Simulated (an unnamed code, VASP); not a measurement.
**PtSe2 in VASP and in the unnamed code**

```
Pt Se
1.0
     3.77174    0.00000    0.00000
    -1.88587    3.26642    0.00000
     0.00000    0.00000    4.82020
Pt Se
1 2
Cartesian
  0.0000 0.0000 0.0000
  0.0000 2.1776 1.2801
  1.8859 1.0888 3.5401
```

Alike in both runs: task single point; functional PBE; dispersion D3(BJ); k mesh 15 × 15 × 10; occupations methfessel-paxton of order 1, width 0.2 eV; no spin polarisation.

|  | VASP | unnamed code |
| --- | --- | --- |
| version | VASP 6.6.1 | unnamed code |
| potentials or method | VASP PAW PBE potentials, release 64 (Pt, Se) | scalar-relativistic, plane waves, PAW |
| plane-wave cutoff (eV) | 500 | 420 |
| valence electrons in the cell | 22 | 50 |

|  | VASP | unnamed code | unnamed code less VASP |
| --- | --- | --- | --- |
| gap on the k mesh at the Fermi level (eV) | none | none | - |
| pressure (GPa) | 0.0 | 0.0 | +0.02 |

A gap of «none» marks a metal or a gap that the smearing closes. VASP's potentials hold 22 valence electrons a cell and the unnamed code's 50, so a difference there can come from the potentials and not from the codes.

Spin-orbit coupling is off throughout.

Time and hardware:

- unnamed code: 54 s of wall time on 1 thread of an Arm Neoverse V1, started by `dft run input.yaml --threads 1 --pin off --max-ram 3072MiB --backend cpu --events-out ev --progress --plain --runs-dir out`.

Each run was timed once on a host shared with other jobs, which can slow it. A time includes anything else that the run computed. The unnamed code was a development build. These times show the scale of the cost.
